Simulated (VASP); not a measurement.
# Na (P-1) in VASP: single point with PBEsol

Aim: the single point of Na with PBEsol.

All numbers are computed with VASP 6.6.1; they aren't measurements. Logs are shortened: lines on timing, memory, paths and dates and some standing lists are left out, and cuts for length are marked.

## 1. The cell of the first run

The typed cell holds 1 atom: a = 3.574 Å, b = 3.640 Å, c = 3.460 Å, α = 108.47°, β = 109.21°, γ = 112.40°.

## 2. Single point, PBEsol (the cell strained at random)

INCAR reads:

```
SYSTEM = Na
ALGO     = Normal         ! electronic algorithm
EDIFF    = 1E-6           ! SCF threshold, eV
ENCUT    = 500            ! plane-wave cutoff, eV
GGA      = PS             ! functional
GGA_COMPAT= .FALSE.      
ISIF     = 2              ! what is computed and relaxed
ISMEAR   = 0              ! smearing method
LASPH    = .TRUE.         ! aspherical terms in the spheres
LCHARG   = .FALSE.        ! write CHGCAR
LREAL    = .FALSE.        ! projectors in reciprocal space
LWAVE    = .FALSE.        ! write WAVECAR
NBANDS   = 10             ! bands
NELM     = 120            ! most SCF steps
PREC     = Accurate       ! precision mode
SIGMA    = 0.1            ! smearing width, eV
```

KPOINTS reads:

```
k-points
0
G
  14 12 14
  0 0 0
```

POSCAR reads:

```
Na
1.0
   -2.1243395250      2.0852716500      1.9776391250
    2.1523752250     -2.1147049000      2.0351080750
    1.9972895250      1.9876549000     -2.0070723750
Na
1
Direct
    0.0000000000      0.0000000000      0.0000000000
```

Potentials or basis: VASP PAW PBE potentials, release 64 (Na_pv).

On the command line:

```
$ cat potpaw_PBE.64/Na_pv/POTCAR > POTCAR
$ mpirun -np 1 vasp_std > vasp.out
```

OUTCAR:

```text
SYSTEM = Na
   EDIFF = 1E-6
   ENCUT = 500
   GGA = PS
   ISIF = 2
   ISMEAR = 0
   LASPH = .TRUE.
   LREAL = .FALSE.
   NELM = 120
   PREC = Accurate

 ion  position               nearest neighbor table
   1  0.000  0.000  0.000-

  LATTYP: Found a triclinic cell.
 ALAT       =     3.5738260703
 B/A-ratio  =     1.6773191743
 C/A-ratio  =     0.9680157040
 COS(alpha) =     0.0037799985
 COS(beta)  =     0.3289774353
 COS(gamma) =     0.8275937802

  Lattice vectors:

 A1 = (  -2.1243395250,   2.0852716500,   1.9776391250)
 A2 = (  -4.2767147500,   4.1999765500,  -0.0574689500)
 A3 = (  -1.9972895250,  -1.9876549000,   2.0070723750)

Analysis of symmetry for initial positions (statically):
=====================================================================
 Subroutine PRICEL returns:
 Original cell was already a primitive cell.

 Routine SETGRP: Setting up the symmetry group for a
 triclinic supercell.

 Subroutine GETGRP returns: Found  2 space group operations
 (whereof  2 operations were pure point group operations)
 out of a pool of  2 trial point group operations.

The static configuration has the point symmetry S_2 .

Analysis of symmetry for dynamics (positions and initial velocities):
=====================================================================
 Subroutine PRICEL returns:
 Original cell was already a primitive cell.

 Routine SETGRP: Setting up the symmetry group for a
 triclinic supercell.

 Subroutine GETGRP returns: Found  2 space group operations
 (whereof  2 operations were pure point group operations)
 out of a pool of  2 trial point group operations.

The dynamic configuration has the point symmetry S_2 .

 Subroutine INISYM returns: Found  2 space group operations
 (whereof  2 operations are pure point group operations),
 and found     1 'primitive' translations

----------------------------------------------------------------------------------------

                                     Primitive cell

  volume of cell :      33.8746

  direct lattice vectors                    reciprocal lattice vectors
    -2.124339525  2.085271650  1.977639125     0.005882674  0.247520928  0.250980281
     2.152375225 -2.114704900  2.035108075     0.239594114  0.009263143  0.247599813
     1.997289525  1.987654900 -2.007072375     0.248737280  0.253283625  0.000119977

  length of vectors
     3.573826070  3.639555028  3.459519760     0.352551155  0.344669135  0.354996963

  position of ions in fractional coordinates (direct lattice)
     0.000000000  0.000000000  0.000000000

  ion indices of the primitive-cell ions
   primitive index   ion index
                 1           1

----------------------------------------------------------------------------------------

 KPOINTS: k-points

Automatic generation of k-mesh.
 Grid dimensions read from file:
 generate k-points for:   14   12   14

 Generating k-lattice:

  Cartesian coordinates                     Fractional coordinates (reciprocal lattice)
     0.000420191  0.017680066  0.017927163     0.071428571  0.000000000 -0.000000000
     0.019966176  0.000771929  0.020633318     0.000000000  0.083333333  0.000000000
     0.017766949  0.018091688  0.000008570    -0.000000000  0.000000000  0.071428571

  Length of vectors
     0.025182225  0.028722428  0.025356926

  Shift w.r.t. Gamma in fractional coordinates (k-lattice)
     0.000000000  0.000000000  0.000000000

 Subroutine IBZKPT returns following result:
 ===========================================

 Found   1180 irreducible k-points:

 Following reciprocal coordinates:
            Coordinates               Weight
  0.000000  0.000000  0.000000      1.000000
  0.071429 -0.000000  0.000000      2.000000
  0.142857 -0.000000  0.000000      2.000000
  0.214286 -0.000000  0.000000      2.000000
  0.285714 -0.000000 -0.000000      2.000000
  0.357143 -0.000000  0.000000      2.000000
[... 16 lines left out ...]
  0.000000  0.166667  0.000000      2.000000
  0.071429  0.166667  0.000000      2.000000
 [... further k-points ...]
   k-points           NKPTS =   1180   k-points in BZ     NKDIM =   1180   number of bands    NBANDS=     10
   number of dos      NEDOS =    301   number of ions     NIONS =      1
   total plane-waves  NPLWV =  21952
   dimension x,y,z NGX =    28 NGY =   28 NGZ =   28
   dimension x,y,z NGXF=    56 NGYF=   56 NGZF=   56
   ions per type =               1
   NGX,Y,Z   is equivalent  to a cutoff of  13.02, 12.79, 13.46 a.u.
   NGXF,Y,Z  is equivalent  to a cutoff of  26.05, 25.58, 26.91 a.u.
 SYSTEM =  Na
   PREC   = accura    normal or accurate (medium, high low for compatibility)
   ISTART =      0    job   : 0-new  1-cont  2-samecut
   ICHARG =      2    charge: 1-file 2-atom 10-const
   ISPIN  =      1    spin polarized calculation?
   LNONCOLLINEAR =      F non collinear calculations
   LSORBIT =      F    spin-orbit coupling
   LASPH  =      T    aspherical Exc in radial PAW
   ENCUT  =  500.0 eV  36.75 Ry    6.06 a.u.   6.52  6.64  6.31*2*pi/ulx,y,z
   NELM   =    120;   NELMIN=  2; NELMDL= -5     # of ELM steps
   EDIFF  = 0.1E-05   stopping-criterion for ELM
   LREAL  =      F    real-space projection
   EDIFFG = 0.1E-04   stopping-criterion for IOM
   NSW    =      0    number of steps for IOM
   IBRION =     -1    ionic relax: 0-MD 1-quasi-New 2-CG
   NFREE  =      0    steps in history (QN), initial steepest desc. (CG)
   ISIF   =      2    stress and relaxation
   ISYM   =      2    0-nonsym 1-usesym 2-fastsym
   POTIM  = 0.5000    time-step for ionic-motion
   TEBEG  =    0.0;   TEEND  =   0.0 temperature during run
   PSTRESS=    0.0 pullay stress
   NELECT =       7.0000    total number of electrons
   NUPDOWN=      -1.0000    fix difference up-down
   EMIN   =  10.00;   EMAX   =-10.00  energy-range for DOS
   EFERMI =   0.00;   METHOD = LEGACY
   ISMEAR =     0;   SIGMA  =   0.10  broadening in eV -4-tet -1-fermi 0-gaus
   EFERMI_NEDOS =   21; number of points for ismear=-14 and -15
   IALGO  =     38    algorithm
   IMIX   =      4    mixing-type and parameters
     AMIX     =   0.40;   BMIX     =  1.00
     AMIX_MAG =   1.60;   BMIX_MAG =  1.00
  volume/ion in A,a.u.               =      33.87       228.60
  Fermi-wavevector in a.u.,A,eV,Ry     =   0.967868  1.829005 12.745508  0.936768
  Thomas-Fermi vector in A             =   2.097790
   LORBIT       =      0    0 simple, 1 ext, 2 COOP (PROOUT), +10 PAW based schemes
   GGA     = PS    functional components
   LHFCALC =     F    Hartree Fock is set to
   AEXX    =    0.0000 exact exchange contribution
   IVDW    =     0    specifies the selected vdW correction
   LEPSILON=     F    determine dielectric tensor
   LRPA    =     F    only Hartree local field effects (RPA)
 non-spin polarized calculation
 Gauss-broadening in eV      SIGMA  =   0.10
  energy-cutoff  :      500.00
  volume of cell :       33.87
 maximum number of plane-waves:       878
 NGX is ok and might be reduce to    28

 number of electron       7.0000004 magnetization

 Free energy of the ion-electron system (eV)
  ---------------------------------------------------
  ext. energy  EPLUGINS =         0.00000000
  ---------------------------------------------------
  free energy    TOTEN  =        -1.39265809 eV

  energy without entropy =       -1.39030569  energy(sigma->0) =       -1.39148189

 E-fermi :   0.5812     XC(G=0):  -6.7442

 val. band max:        0.5778671225   @ k =   0.0000   0.0000   0.4286
 cond. band min:       0.5817057508   @ k =   0.2143   0.1667   0.1429
 fundamental gap:      0.0038386284
 Fermi energy:         0.5812241411

 k-point     1 :       0.0000    0.0000    0.0000
  band No.  band energies     occupation
      1     -24.1501      2.00000
      2     -24.1499      2.00000
      3     -24.1491      2.00000
      4      -2.8999      2.00000
      5      12.1995      0.00000
      6      12.7995      0.00000
      7      13.2683      0.00000
      8      13.5023      0.00000
      9      14.1304      0.00000
     10      14.3797      0.00000

 k-point     2 :       0.0714   -0.0000    0.0000
  band No.  band energies     occupation
      1     -24.1527      2.00000
      2     -24.1505      2.00000
      3     -24.1495      2.00000
      4      -2.8009      2.00000
      5      11.6251      0.00000
      6      12.1030      0.00000
      7      12.3270      0.00000
      8      13.4217      0.00000
      9      13.6121      0.00000
     10      14.2528      0.00000

 k-point     3 :       0.1429   -0.0000    0.0000
  band No.  band energies     occupation
      1     -24.1601      2.00000
      2     -24.1529      2.00000
      3     -24.1496      2.00000
      4      -2.5052      2.00000
      5      10.0429      0.00000
      6      10.9015      0.00000
      7      11.4776      0.00000
      8      12.6542      0.00000
      9      13.2879      0.00000
     10      14.9647      0.00000

 k-point     4 :       0.2143   -0.0000    0.0000
  band No.  band energies     occupation
      1     -24.1707      2.00000
      2     -24.1563      2.00000
      3     -24.1497      2.00000
      4      -2.0165      2.00000
      5       8.1244      0.00000
      6      10.1533      0.00000
      7      10.7409      0.00000
      8      11.9775      0.00000
      9      12.8493      0.00000
     10      15.4546      0.00000

 k-point     5 :       0.2857   -0.0000   -0.0000
  band No.  band energies     occupation
      1     -24.1823      2.00000
      2     -24.1602      2.00000
      3     -24.1498      2.00000
      4      -1.3409      2.00000
      5       6.3206      0.00000
      6       9.5591      0.00000
      7      10.1609      0.00000
      8      11.4473      0.00000
      9      12.3688      0.00000
     10      16.0580      0.00000

 k-point     6 :       0.3571   -0.0000    0.0000
  band No.  band energies     occupation
      1     -24.1927      2.00000
      2     -24.1637      2.00000
      3     -24.1499      2.00000
      4      -0.4865      2.00000
      5       4.6598      0.00000
      6       9.1264      0.00000
      7       9.7478      0.00000
      8      11.0702      0.00000
      9      11.9631      0.00000
     10      16.7319      0.00000
[... 183 lines left out ...]
 k-point    21 :      -0.1429    0.0833    0.0000
  band No.  band energies     occupation
      1     -24.1562      2.00000
      2     -24.1513      2.00000
      3     -24.1505      2.00000
      4      -2.6205      2.00000
      5       9.6230      0.00000
      6      11.3640      0.00000
      7      12.3896      0.00000
      8      13.2134      0.00000
      9      13.8214      0.00000
     10      14.9063      0.00000

 k-point    22 :      -0.0714    0.0833    0.0000
  band No.  band energies     occupation
      1     -24.1517      2.00000
      2     -24.1506      2.00000
      3     -24.1501      2.00000
      4      -2.7945      2.00000
      5      10.5762      0.00000
      6      12.1451      0.00000
      7      12.9045      0.00000
      8      13.4658      0.00000
      9      14.0616      0.00000
     10      15.0455      0.00000

 k-point    23 :       0.0000    0.1667    0.0000
  band No.  band energies     occupation
      1     -24.1628      2.00000
      2     -24.1529      2.00000
      3     -24.1499      2.00000
      4      -2.3871      2.00000
      5       8.9095      0.00000
      6      10.8141      0.00000
      7      11.7953      0.00000
      8      12.5094      0.00000
      9      13.2568      0.00000
     10      15.0888      0.00000

 k-point    24 :       0.0714    0.1667    0.0000
  band No.  band energies     occupation
      1     -24.1719      2.00000
      2     -24.1532      2.00000
      3     -24.1506      2.00000
      4      -2.0480      2.00000
      5       7.9460      0.00000
      6       9.9596      0.00000
      7      11.5715      0.00000
      8      12.3389      0.00000
      9      13.1405      0.00000
     10      14.4796      0.00000

 [... further k-points ...]
[... 5 lines left out ...]
  --------------------------------------------------------------------------------------
  -------------------------------------------------------------------------------------
  Total        0.1113015      0.1256522      0.1282783      0.0921787      0.0044415     -0.0197369
  in kB        5.2642627      5.9430084      6.0672186      4.3598024      0.2100700     -0.9335029
  external PRESSURE =       5.7581633 kB  Pullay stress =       0.0000000 kB

 VOLUME and BASIS-vectors are now :
 -----------------------------------------------------------------------------
  energy-cutoff  :      500.00
  volume of cell :       33.87
      direct lattice vectors                 reciprocal lattice vectors
    -2.124339525  2.085271650  1.977639125     0.005882674  0.247520928  0.250980281
     2.152375225 -2.114704900  2.035108075     0.239594114  0.009263143  0.247599813
     1.997289525  1.987654900 -2.007072375     0.248737280  0.253283625  0.000119977

 POSITION                                       TOTAL-FORCE (eV/Angst)
 -----------------------------------------------------------------------------------
      0.00000      0.00000      0.00000         0.000000      0.000000      0.000000
 -----------------------------------------------------------------------------------
    total drift:                               -0.000000     -0.000000     -0.000000

  FREE ENERGIE OF THE ION-ELECTRON SYSTEM (eV)
  ---------------------------------------------------
  free  energy   TOTEN  =        -1.3926580950 eV

  energy  without entropy=       -1.3903056869  energy(sigma->0) =       -1.39148189
```

It took 2.8 min on 1 thread of Intel Xeon 8481C, shared host; peak memory 0.4 GiB.

Results:

```
Free energy            : -1.3927 eV
Pressure               : 0.6 GPa
Band gap on the k mesh : zero (an odd number of electrons rules out a gap without spin polarisation)
```

Stress tensor (GPa, compression positive):
```
 0.53  0.44 -0.09
 0.44  0.59  0.02
-0.09  0.02  0.61
```

Caveat: the cell differs from its parent crystal (the cell strained at random); the PAW data sets were made with another functional, which shifts forces and pressure a little.
